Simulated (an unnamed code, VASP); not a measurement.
# One calculation of Hg, two programs

File INCAR:

```
SYSTEM = Hg
PREC = Accurate
ENCUT = 520
EDIFF = 1E-6
ISMEAR = 0
SIGMA = 0.1
LREAL = .False.
LASPH = .True.
NELM = 80
ALGO = Fast
ISIF = 2
LWAVE = .False.
LCHARG = .False.
GGA = PE
NBANDS = 25
```

Contents of KPOINTS:

```
Automatic mesh
0
Gamma
  18 18 18
  0 0 0
```

POSCAR

```
Hg
1.0
    1.4859303891      0.8579023102      7.4058770064
   -1.4859303891      0.8579023102      7.4058770064
    0.0000000000     -1.7158046203      7.4058770064
Hg
3
Direct
    0.0000000000      0.0000000000      0.0000000000
    0.2351906158      0.2351906158      0.2351906158
    0.7648093842      0.7648093842      0.7648093842
```

Input for the unnamed code:

```yaml
crystal:
  lattice:
    - [1.4859303891, 0.8579023102, 7.4058770064]
    - [-1.4859303891, 0.8579023102, 7.4058770064]
    - [0.0, -1.7158046203, 7.4058770064]
  atoms:
    - { symbol: Hg, position: [0.0, 0.0, 0.0] }
    - { symbol: Hg, position: [0.2351906158, 0.2351906158, 0.2351906158] }
    - { symbol: Hg, position: [0.7648093842, 0.7648093842, 0.7648093842] }
basis:
  ecutwfc: 420
kpoints:
  mp_grid: { grid: [18, 18, 18] }
hamiltonian:
  xc: pbe
scf:
  occupations: { method: gaussian, width: 0.1 }
output:
  forces: true
  stress: true
  eigenvalues: true
```

Alike in both runs: task single point; functional PBE; k mesh 18 × 18 × 18; occupations gaussian, width 0.1 eV; no spin polarisation.

```csv
,VASP,unnamed code
version,VASP 6.6.1,unnamed code
potentials or method,"VASP PAW PBE potentials, release 64 (Hg)","scalar-relativistic, plane waves, PAW"
plane-wave cutoff (eV),520,420
valence electrons in the cell,36,60
```

|  | VASP | unnamed code | unnamed code less VASP |
| --- | --- | --- | --- |
| gap on the k mesh at the Fermi level (eV) | none | none | - |
| pressure (GPa) | 35.2 | 33.7 | -1.53 |
| traceless stress, the component that is largest in VASP (GPa) | 3.50 | 3.36 | -0.136 |
| rms of the force components (eV/Å) | 1.420 | 1.358 | -0.0623 |

Atom by atom the forces differ by 0.062 eV/Å (rms over components). A gap of «none» marks a metal or a gap that the smearing closes. Both programs put the cell under a high pressure, so it lies far from rest at this level. VASP's potentials hold 36 valence electrons a cell and the unnamed code's 60, so a difference there can come from the potentials and not from the codes.

Neither program's run includes spin-orbit coupling.

How long it took:

|  | unnamed code | VASP |
| --- | --- | --- |
| wall time | 88 s | not given |
| run on | 1 thread | 1 core |
| processor | not recorded | Intel Xeon Platinum 8488C (Sapphire Rapids) |
| launch command | `dft run input.yaml --threads 1 --pin off --max-ram 1331MiB --backend cpu --events-out ev --progress --plain --runs-dir out` | `mpirun -np 1 vasp_std > vasp.out` |

Each run was timed once on a host shared with other jobs, which can slow it. A time includes anything else that the run computed. The unnamed code was a development build.
